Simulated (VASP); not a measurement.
A run of VASP 6.6.1 is set up as follows.

INCAR

```
ALGO = Normal
EDIFF = 1E-8
ENCUT = 500
GGA = CA
GGA_COMPAT = False
IBRION = 8
ISIF = 2
ISMEAR = 0
LASPH = True
LCHARG = True
LEPSILON = True
LREAL = False
LWAVE = False
NELM = 120
NSW = 1
PREC = Accurate
SIGMA = 0.01
```

Contents of KPOINTS:

```
k-points
0
Gamma
  10 10 10
```

The input POSCAR:

```
TePb
1.0
    0.0000000000      3.1801000000      3.1801000000
    3.1801000000      0.0000000000      3.1801000000
    3.1801000000      3.1801000000      0.0000000000
Pb Te
1 1
Direct
    0.0000000000      0.0000000000      0.0000000000
    0.5000000000      0.5000000000      0.5000000000
```

Potentials or basis: VASP PAW LDA potentials, release 64 (Pb_d, Te).

The run is started by

```console
$ cat potpaw_LDA.64/Pb_d/POTCAR potpaw_LDA.64/Te/POTCAR > POTCAR
$ mpirun -np 1 vasp_std > vasp.out
```

(1) Predict the electronic dielectric tensor (diagonal).

(2) Predict the Born charges (mean of the diagonal).

(3) Predict the highest phonon frequency at Γ, LO-TO splitting left out.

## Answers

(1) 34.77.

(2) Pb +5.99; Te -5.99 e.

(3) 51 cm⁻¹.

Timing: the LDA phonon run behind this took 11 min (wall time) on one MPI rank of Intel Xeon 8481C. The host was shared with other jobs, which can slow a run.
